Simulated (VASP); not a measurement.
# Al (a cell with a defect) in VASP: relaxation of the atoms with PBE

Aim: the relaxation of the atoms of Al (a cell with a defect) with PBE.

All numbers are computed with VASP 6.6.1; they aren't measurements. Logs are shortened: lines on timing, memory, paths and dates and some standing lists are left out, and cuts for length are marked.

## (1) The cell of the first run

The cell holds a defect, 15 atoms: a = 7.000 Å, b = 7.000 Å, c = 7.000 Å, α = 109.47°, β = 109.47°, γ = 109.47°.

## (2) Relaxation of the atoms, PBE (atoms taken out)

The input, INCAR:

```
  PREC = Accurate
  ENCUT = 520
  EDIFF = 1E-6
  ISMEAR = 0
  SIGMA = 0.1
  LREAL = Auto
  LASPH = True
  NELM = 60
  ALGO = Normal
  ISIF = 2
  LWAVE = False
  LCHARG = False
  GGA = PE
  IBRION = 2
  NSW = 65
  EDIFFG = -0.025
```

The input, KPOINTS:

```
regular mesh
0
Gamma
  5 5 5
```

The input, POSCAR:

```
Al
1.0
   -4.0416209214     -4.0416209214      4.0416209214
    4.0416209214      4.0416209214      4.0416209214
   -4.0416209214      4.0416209214     -4.0416209214
Al
15
Direct
    0.2500000000      0.0000000000      0.7500000000
    0.0000000000      0.2500000000      0.7500000000
    0.5000000000      0.0000000000      0.5000000000
    0.2500000000      0.2500000000      0.5000000000
    0.0000000000      0.5000000000      0.5000000000
    0.7500000000      0.0000000000      0.2500000000
    0.5000000000      0.2500000000      0.2500000000
    0.2500000000      0.5000000000      0.2500000000
    0.0000000000      0.7500000000      0.2500000000
    0.7500000000      0.2500000000      0.0000000000
    0.5000000000      0.5000000000      0.0000000000
    0.2500000000      0.7500000000      0.0000000000
    0.7500000000      0.5000000000      0.7500000000
    0.5000000000      0.7500000000      0.7500000000
    0.7500000000      0.7500000000      0.5000000000
```

Potentials or basis: VASP PAW PBE potentials, release 64 (Al).

The run is started by

```sh
$ cat potpaw_PBE.64/Al/POTCAR > POTCAR
$ mpirun -np 1 vasp_std > vasp.out
```

OUTCAR:

```text
PREC = Accurate
   ENCUT = 520
   EDIFF = 1E-6
   ISMEAR = 0
   LREAL = Auto
   LASPH = True
   NELM = 60
   ISIF = 2
   GGA = PE
   IBRION = 2
   NSW = 65
   EDIFFG = -0.025

 ion  position               nearest neighbor table
   1  0.250  0.000  0.750-   2 2.86   3 2.86   4 2.86   7 2.86  10 2.86  11 2.86  12 2.86  14 2.86
                             9 2.86   5 2.86  15 2.86
   2  0.000  0.250  0.750-   1 2.86   4 2.86   5 2.86   8 2.86  10 2.86  11 2.86  12 2.86  13 2.86
                             6 2.86  15 2.86   3 2.86
   3  0.500  0.000  0.500-   1 2.86   2 2.86   4 2.86   6 2.86   7 2.86  10 2.86  13 2.86  14 2.86
                            15 2.86  12 2.86   8 2.86   9 2.86
   4  0.250  0.250  0.500-   1 2.86   2 2.86   3 2.86   5 2.86   7 2.86   8 2.86  11 2.86  13 2.86
                            14 2.86   9 2.86   6 2.86
   5  0.000  0.500  0.500-   1 2.86   2 2.86   4 2.86   8 2.86   9 2.86  12 2.86  13 2.86  14 2.86
                            15 2.86  10 2.86   6 2.86   7 2.86
   6  0.750  0.000  0.250-   2 2.86   3 2.86   4 2.86   5 2.86   7 2.86   9 2.86  10 2.86  15 2.86
                            14 2.86  11 2.86  12 2.86
   7  0.500  0.250  0.250-   3 2.86   4 2.86   5 2.86   6 2.86   8 2.86  10 2.86  11 2.86  13 2.86
                            15 2.86   1 2.86  12 2.86
   8  0.250  0.500  0.250-   3 2.86   4 2.86   5 2.86   7 2.86   9 2.86  11 2.86  12 2.86  14 2.86
                            15 2.86   2 2.86  10 2.86
   9  0.000  0.750  0.250-   1 2.86   3 2.86   4 2.86   5 2.86   6 2.86   8 2.86  12 2.86  15 2.86
                            13 2.86  10 2.86  11 2.86
  10  0.750  0.250  0.000-   2 2.86   5 2.86   6 2.86   7 2.86   8 2.86   9 2.86  11 2.86  13 2.86
                             3 2.86  14 2.86   1 2.86
  11  0.500  0.500  0.000-   6 2.86   7 2.86   8 2.86   9 2.86  10 2.86  12 2.86  13 2.86  14 2.86
                            15 2.86   4 2.86   1 2.86   2 2.86
  12  0.250  0.750  0.000-   1 2.86   3 2.86   6 2.86   7 2.86   8 2.86   9 2.86  11 2.86  14 2.86
                             5 2.86   2 2.86  13 2.86
  13  0.750  0.500  0.750-   2 2.86   5 2.86   9 2.86  10 2.86  11 2.86  12 2.86  14 2.86  15 2.86
                             7 2.86   3 2.86   4 2.86
  14  0.500  0.750  0.750-   1 2.86   3 2.86   6 2.86  10 2.86  11 2.86  12 2.86  13 2.86  15 2.86
                             8 2.86   4 2.86   5 2.86
  15  0.750  0.750  0.500-   1 2.86   2 2.86   3 2.86   5 2.86   6 2.86   9 2.86  13 2.86  14 2.86
                            11 2.86   7 2.86   8 2.86

  LATTYP: Found a body centered cubic cell.
 ALAT       =     8.0832418428

  Lattice vectors:

 A1 = (  -4.0416209214,  -4.0416209214,   4.0416209214)
 A2 = (   4.0416209214,   4.0416209214,   4.0416209214)
 A3 = (  -4.0416209214,   4.0416209214,  -4.0416209214)

Analysis of symmetry for initial positions (statically):
=====================================================================
 Subroutine PRICEL returns:
 Original cell was already a primitive cell.

 Routine SETGRP: Setting up the symmetry group for a
 body centered cubic supercell.

 Subroutine GETGRP returns: Found 48 space group operations
 (whereof 48 operations were pure point group operations)
 out of a pool of 48 trial point group operations.

The static configuration has the point symmetry O_h .

Analysis of symmetry for dynamics (positions and initial velocities):
=====================================================================
 Subroutine PRICEL returns:
 Original cell was already a primitive cell.

 Routine SETGRP: Setting up the symmetry group for a
 body centered cubic supercell.

 Subroutine GETGRP returns: Found 48 space group operations
 (whereof 48 operations were pure point group operations)
 out of a pool of 48 trial point group operations.

The dynamic configuration has the point symmetry O_h .

 Subroutine INISYM returns: Found 48 space group operations
 (whereof 48 operations are pure point group operations),
 and found     1 'primitive' translations

----------------------------------------------------------------------------------------

                                     Primitive cell

  volume of cell :     264.0747

  direct lattice vectors                    reciprocal lattice vectors
    -4.041620921 -4.041620921  4.041620921    -0.123712740  0.000000000  0.123712740
     4.041620921  4.041620921  4.041620921     0.000000000  0.123712740  0.123712740
    -4.041620921  4.041620921 -4.041620921    -0.123712740  0.123712740  0.000000000

  length of vectors
     7.000292781  7.000292781  7.000292781     0.174956235  0.174956235  0.174956235

  position of ions in fractional coordinates (direct lattice)
     0.250000000  0.000000000  0.750000000
     0.000000000  0.250000000  0.750000000
     0.500000000  0.000000000  0.500000000
     0.250000000  0.250000000  0.500000000
     0.000000000  0.500000000  0.500000000
     0.750000000  0.000000000  0.250000000
     0.500000000  0.250000000  0.250000000
     0.250000000  0.500000000  0.250000000
     0.000000000  0.750000000  0.250000000
     0.750000000  0.250000000  0.000000000
     0.500000000  0.500000000  0.000000000
     0.250000000  0.750000000  0.000000000
     0.750000000  0.500000000  0.750000000
     0.500000000  0.750000000  0.750000000
     0.750000000  0.750000000  0.500000000

  ion indices of the primitive-cell ions
   primitive index   ion index
                 1           1
                 2           2
                 3           3
                 4           4
                 5           5
                 6           6
                 7           7
                 8           8
                 9           9
                10          10
                11          11
                12          12
                13          13
                14          14
                15          15

----------------------------------------------------------------------------------------

 KPOINTS: regular mesh

Automatic generation of k-mesh.
 Grid dimensions read from file:
 generate k-points for:    5    5    5

 Generating k-lattice:

  Cartesian coordinates                     Fractional coordinates (reciprocal lattice)
    -0.024742548  0.000000000  0.024742548     0.200000000  0.000000000  0.000000000
     0.000000000  0.024742548  0.024742548     0.000000000  0.200000000  0.000000000
    -0.024742548  0.024742548  0.000000000     0.000000000  0.000000000  0.200000000

  Length of vectors
     0.034991247  0.034991247  0.034991247

  Shift w.r.t. Gamma in fractional coordinates (k-lattice)
     0.000000000  0.000000000  0.000000000

 Subroutine IBZKPT returns following result:
 ===========================================

 Found     10 irreducible k-points:

 Following reciprocal coordinates:
            Coordinates               Weight
  0.000000  0.000000  0.000000      1.000000
  0.200000  0.000000  0.000000     12.000000
  0.400000  0.000000  0.000000     12.000000
  0.200000  0.200000  0.000000     24.000000
  0.400000  0.200000  0.000000     24.000000
  0.200000  0.200000  0.200000      8.000000
 -0.200000  0.200000  0.200000      6.000000
 -0.400000  0.400000  0.200000     24.000000
 -0.400000 -0.400000  0.200000      8.000000
 -0.400000  0.400000  0.400000      6.000000
   k-points           NKPTS =     10   k-points in BZ     NKDIM =     10   number of bands    NBANDS=     30
   number of dos      NEDOS =    301   number of ions     NIONS =     15
   total plane-waves  NPLWV = 157464
   dimension x,y,z NGX =    54 NGY =   54 NGZ =   54
   dimension x,y,z NGXF=   108 NGYF=  108 NGZF=  108
   ions per type =              15
   NGX,Y,Z   is equivalent  to a cutoff of  12.82, 12.82, 12.82 a.u.
   NGXF,Y,Z  is equivalent  to a cutoff of  25.65, 25.65, 25.65 a.u.
 SYSTEM =  unknown system
   PREC   = accura    normal or accurate (medium, high low for compatibility)
   ISTART =      0    job   : 0-new  1-cont  2-samecut
   ICHARG =      2    charge: 1-file 2-atom 10-const
   ISPIN  =      1    spin polarized calculation?
   LNONCOLLINEAR =      F non collinear calculations
   LSORBIT =      F    spin-orbit coupling
   LASPH  =      T    aspherical Exc in radial PAW
   ENCUT  =  520.0 eV  38.22 Ry    6.18 a.u.  13.02 13.02 13.02*2*pi/ulx,y,z
   NELM   =     60;   NELMIN=  2; NELMDL= -5     # of ELM steps
   EDIFF  = 0.1E-05   stopping-criterion for ELM
   LREAL  =      T    real-space projection
   EDIFFG = -.3E-01   stopping-criterion for IOM
   NSW    =     65    number of steps for IOM
   IBRION =      2    ionic relax: 0-MD 1-quasi-New 2-CG
   NFREE  =      1    steps in history (QN), initial steepest desc. (CG)
   ISIF   =      2    stress and relaxation
   ISYM   =      2    0-nonsym 1-usesym 2-fastsym
   POTIM  = 0.5000    time-step for ionic-motion
   TEBEG  =    0.0;   TEEND  =   0.0 temperature during run
   PSTRESS=    0.0 pullay stress
   NELECT =      45.0000    total number of electrons
   NUPDOWN=      -1.0000    fix difference up-down
   EMIN   =  10.00;   EMAX   =-10.00  energy-range for DOS
   EFERMI =   0.00;   METHOD = LEGACY
   ISMEAR =     0;   SIGMA  =   0.10  broadening in eV -4-tet -1-fermi 0-gaus
   EFERMI_NEDOS =   21; number of points for ismear=-14 and -15
   IALGO  =     38    algorithm
   IMIX   =      4    mixing-type and parameters
     AMIX     =   0.40;   BMIX     =  1.00
     AMIX_MAG =   1.60;   BMIX_MAG =  1.00
  volume/ion in A,a.u.               =      17.60       118.80
  Fermi-wavevector in a.u.,A,eV,Ry     =   0.907619  1.715151 11.208094  0.823772
  Thomas-Fermi vector in A             =   2.031448
   LORBIT       =      0    0 simple, 1 ext, 2 COOP (PROOUT), +10 PAW based schemes
   GGA     = PE    functional components
   LHFCALC =     F    Hartree Fock is set to
   AEXX    =    0.0000 exact exchange contribution
   IVDW    =     0    specifies the selected vdW correction
   LEPSILON=     F    determine dielectric tensor
   LRPA    =     F    only Hartree local field effects (RPA)
 conjugate gradient relaxation of ions
 non-spin polarized calculation
 Gauss-broadening in eV      SIGMA  =   0.10
  energy-cutoff  :      520.00
  volume of cell :      264.07
 maximum number of plane-waves:      7143
 NGX is ok and might be reduce to    54

--------------------------------------- Ionic step        1  -------------------------------------------

 number of electron      45.0000001 magnetization

 Free energy of the ion-electron system (eV)
  ---------------------------------------------------
  ext. energy  EPLUGINS =         0.00000000
  ---------------------------------------------------
  free energy    TOTEN  =       -55.60674469 eV

  energy without entropy =      -55.58469028  energy(sigma->0) =      -55.59571749

------------------------ aborting loop because EDIFF is reached ----------------------------------------

  FORCE on cell =-STRESS in cart. coord.  units (eV):
  Direction    XX          YY          ZZ          XY          YZ          ZX
  --------------------------------------------------------------------------------------
  -------------------------------------------------------------------------------------
  Total       -2.0252996     -2.0252996     -2.0252996      0.0000000     -0.0000000     -0.0000000
  in kB      -12.2877717    -12.2877717    -12.2877717      0.0000000     -0.0000000     -0.0000000
  external PRESSURE =     -12.2877717 kB  Pullay stress =       0.0000000 kB
[... 85 lines left out ...]
--------------------------------------- Ionic step        3  -------------------------------------------

 number of electron      45.0000000 magnetization

 Free energy of the ion-electron system (eV)
  ---------------------------------------------------
  ext. energy  EPLUGINS =         0.00000000
  ---------------------------------------------------
  free energy    TOTEN  =       -55.65869758 eV

  energy without entropy =      -55.64132145  energy(sigma->0) =      -55.65000952

 E-fermi :   7.2371     XC(G=0):  -9.9112

 val. band max:        7.2131409617   @ k =  -0.4000  -0.4000   0.2000
 cond. band min:       7.2768282141   @ k =  -0.2000   0.2000   0.2000
 fundamental gap:      0.0636872525
 Fermi energy:         7.2371458136

 k-point     1 :       0.0000    0.0000    0.0000
  band No.  band energies     occupation
      1      -3.5270      2.00000
      2       0.6962      2.00000
      3       0.6962      2.00000
      4       0.7341      2.00000
      5       0.7341      2.00000
      6       0.7341      2.00000
[... 361 lines left out ...]
  FREE ENERGIE OF THE ION-ELECTRON SYSTEM (eV)
  ---------------------------------------------------
  free  energy   TOTEN  =       -55.6586975827 eV

  energy  without entropy=      -55.6413214476  energy(sigma->0) =      -55.65000952

 reached required accuracy - stopping structural energy minimisation
```

Wall time 7.8 min (1 thread of Intel Xeon 8259CL, shared host); peak memory 0.41 GiB.

Results:

```yaml
Free_energy: -55.6587 eV
Energy_gained_by_relaxing: 3.5 meV/atom
Ionic_steps: 3
Pressure_after_relaxing: -1.5 GPa
Largest_force_after_relaxing: 0.020 eV/Å
Band_gap_on_the_k_mesh: zero (an odd number of electrons rules out a gap without spin polarisation)
```

Forces on the atoms (eV/Å):
```
Al   0.000  0.014 -0.014
Al  -0.014  0.000 -0.014
Al   0.000  0.000  0.000
Al   0.014 -0.014  0.000
Al   0.000  0.000  0.000
Al   0.000 -0.014  0.014
Al   0.014  0.000 -0.014
Al   0.000 -0.014 -0.014
Al   0.014  0.000  0.014
Al  -0.014 -0.014  0.000
Al   0.000  0.000  0.000
Al   0.014  0.014  0.000
Al   0.000  0.014  0.014
Al  -0.014  0.000  0.014
Al  -0.014  0.014  0.000
```

The path:
```
step  energy change (eV)  largest force (eV/Å)  pressure (GPa)
   1              0.0000                0.2341           -1.23
   2             -0.0270                0.1635           -1.33
   3             -0.0520                0.0202           -1.49
```

Final structure:
```cif
data_structure
_symmetry_space_group_name_H-M 'P 1'
_symmetry_Int_Tables_number 1
_cell_length_a 7.0003
_cell_length_b 7.0003
_cell_length_c 7.0003
_cell_angle_alpha 109.471
_cell_angle_beta 109.471
_cell_angle_gamma 109.471
_cell_volume 264.07
loop_
_atom_site_label
_atom_site_type_symbol
_atom_site_fract_x
_atom_site_fract_y
_atom_site_fract_z
_atom_site_occupancy
Al1 Al 0.24699 0.00000 0.75301 1
Al2 Al 0.00000 0.24699 0.75301 1
Al3 Al 0.50000 0.00000 0.50000 1
Al4 Al 0.24699 0.24699 0.49398 1
Al5 Al 0.00000 0.50000 0.50000 1
Al6 Al 0.75301 0.00000 0.24699 1
Al7 Al 0.49398 0.24699 0.24699 1
Al8 Al 0.24699 0.49398 0.24699 1
Al9 Al 0.00000 0.75301 0.24699 1
Al10 Al 0.75301 0.24699 0.00000 1
Al11 Al 0.50000 0.50000 0.00000 1
Al12 Al 0.24699 0.75301 0.00000 1
Al13 Al 0.75301 0.50602 0.75301 1
Al14 Al 0.50602 0.75301 0.75301 1
Al15 Al 0.75301 0.75301 0.50602 1
```

Caveat: the cell differs from its parent crystal (atoms taken out).

The gap in the log of VASP goes by the Fermi energy; the results here count the filled bands.